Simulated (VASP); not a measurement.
# Ge2Sb2O: single point with PBE

The system is Ge2Sb2O.

```
Ge Sb O
1.0
    -2.23942    2.23942    5.71810
     2.23942   -2.23942    5.71810
     2.23942    2.23942   -5.71810
Ge Sb O
2 2 1
Direct
  0.75000 0.25000 0.50000
  0.25000 0.75000 0.50000
  0.50000 0.00000 0.50000
  0.00000 0.50000 0.50000
  0.00000 0.00000 0.00000
```

The cell was generated, and may not be a known phase.

- Program: VASP 6.6.1
- Task: single point
- Functional: PBE
- Potentials or basis: VASP PAW PBE potentials, release 64 (Ge_d, Sb, O)
- Cutoff: 520 eV
- k mesh: 12 × 12 × 12
- Occupations: gaussian, width 0.1 eV
- Spin: no spin polarisation

```json
{
  "Pressure": "-0.3 GPa",
  "Band gap on the k mesh": "zero (bands 22 and 23 overlap by 1.84 eV)"
}
```

Stress tensor (GPa, compression positive):
```
-0.40  0.00  0.00
 0.00 -0.40  0.00
 0.00  0.00 -0.06
```

Levels at points of the mesh, in eV from the Fermi level:
```csv
k point,band 19,band 20,band 21,band 22,band 23,band 24,band 25,band 26
"(0.00, 0.00, 0.00)",-2.04,-1.06,-1.06,0.10,0.10,3.04,3.57,4.47
"(0.50, 0.00, 0.00)",-1.93,-1.12,-0.95,-0.51,0.62,0.82,1.32,2.04
"(0.50, 0.50, 0.00)",-2.39,-2.29,-2.23,-1.54,0.45,1.10,2.38,3.95
"(0.50, 0.50, 0.50)",-1.72,-1.26,-1.26,0.17,0.63,1.00,1.00,4.15
```

Wall time 10 min on 1 thread of Intel(R) Xeon(R) 6975P-C (Granite Rapids), on a shared host, peak memory 0.71 GiB.

Caveat: spin-orbit coupling is left out, which moves the levels of the heavy elements.
